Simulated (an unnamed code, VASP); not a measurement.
# GaSb: VASP beside the unnamed code

```
Ga Sb
1.0
    -2.76573    2.76573    1.58109
     2.76573   -2.76573    1.58109
     2.76573    2.76573   -1.58109
Ga Sb
1 1
Direct
  0.25000 0.75000 0.50000
  0.00000 0.00000 0.00000
```

Alike in both runs: task single point; functional PBE; k mesh 22 × 22 × 22; occupations gaussian, width 0.15 eV; no spin polarisation.

|  | VASP | unnamed code |
| --- | --- | --- |
| version | VASP 6.6.1 | unnamed code |
| potentials or method | VASP PAW PBE potentials, release 64 (Ga_d, Sb) | scalar-relativistic, plane waves, PAW |
| plane-wave cutoff (eV) | 520 | 420 |
| valence electrons in the cell | 18 | 28 |

The unnamed code gave:

| Item | Value |
| --- | --- |
| gap on the k mesh at the Fermi level (eV) | none |
| pressure (GPa) | 0.0 |
| traceless stress, the component that is largest in VASP (GPa) | -0.12 |

Problem. What did VASP give for the same quantities?

Solution. gap on the k mesh at the Fermi level (eV): none; pressure (GPa): 0.0; traceless stress, the component that is largest in VASP (GPa): -0.16.

A gap of «none» marks a metal or a gap that the smearing closes. The functional is the same, so the differences come from potentials, cutoffs and numerics. VASP's potentials hold 18 valence electrons a cell and the unnamed code's 28, so a difference there can come from the potentials and not from the codes.

Spin-orbit coupling is off throughout.

How long it took:

|  | VASP | unnamed code |
| --- | --- | --- |
| wall time | not given | 44 s |
| run on | 1 core | 1 thread |
| processor | AMD EPYC 9R45 (Zen 5) | Intel Xeon 6975P-C (Granite Rapids) |
| launch command | `mpirun -np 1 vasp_std > vasp.out` | `dft run input.yaml --threads 1 --pin off --max-ram 2560MiB --backend cpu --events-out ev --progress --plain --runs-dir out` |

Each run was timed once on a shared host, so it is rough. A run may also have computed things that aren't shown. The unnamed code was a development build. These times show the scale of the cost.
